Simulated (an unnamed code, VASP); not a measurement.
**Nb5O in VASP and in the unnamed code**

```
CELL_PARAMETERS angstrom
0.00000 3.48306 3.48306
3.48306 0.00000 3.48306
3.48306 3.48306 0.00000
ATOMIC_POSITIONS crystal
Nb 0.75000 0.75000 0.75000
Nb 0.37597 0.37597 0.87208
Nb 0.37597 0.87208 0.37597
Nb 0.37597 0.37597 0.37597
Nb 0.87208 0.37597 0.37597
O 0.00000 0.00000 0.00000
```

Change from the starting cell: species swapped into the ErCu5 type (F-43m, No. 216).

Alike in both runs: task relaxation of cell and atoms; functional PBE; k mesh 4 × 4 × 4; occupations gaussian, width 0.1 eV; no spin polarisation.

```csv
,VASP,unnamed code
version,VASP 6.6.1,unnamed code
potentials or method,"VASP PAW PBE potentials, release 64 (Nb_sv, O), cutoff 600 eV","scalar-relativistic, plane waves, PAW"
valence electrons in the cell,71,71
```

The unnamed code gave:

* gap on the k mesh at the Fermi level, each at its own relaxed structure (eV): none
* relaxed volume (Å³/atom): 18.38
* relaxed length of the cell vector where the two differ most in proportion (Å): 5.382

**Question.** Which values does VASP return?

**Answer.** gap on the k mesh at the Fermi level, each at its own relaxed structure (eV): none; relaxed volume (Å³/atom): 18.34; relaxed length of the cell vector where the two differ most in proportion (Å): 5.379.

A gap of «none» marks a metal or a gap that the smearing closes.

The k mesh is coarse, so the values compare programs but aren't converged. Noted on VASP's run: the volume moved by over 15 %.

Time and hardware:

|  | VASP | unnamed code |
| --- | --- | --- |
| wall time | not given | 32 s |
| run on | 1 core | 1 thread |
| processor | Intel Xeon 8259CL | Arm Neoverse V1 |
| launch command | `mpirun -np 1 vasp_std > vasp.out` | `dft run input.yaml --threads 1 --pin off --max-ram 2560MiB --backend cpu --events-out ev --progress --plain --runs-dir out` |

Each run was timed once on a shared host, so it is rough. The unnamed code's time covers its whole relaxation, of 9 steps. The unnamed code was a development build.
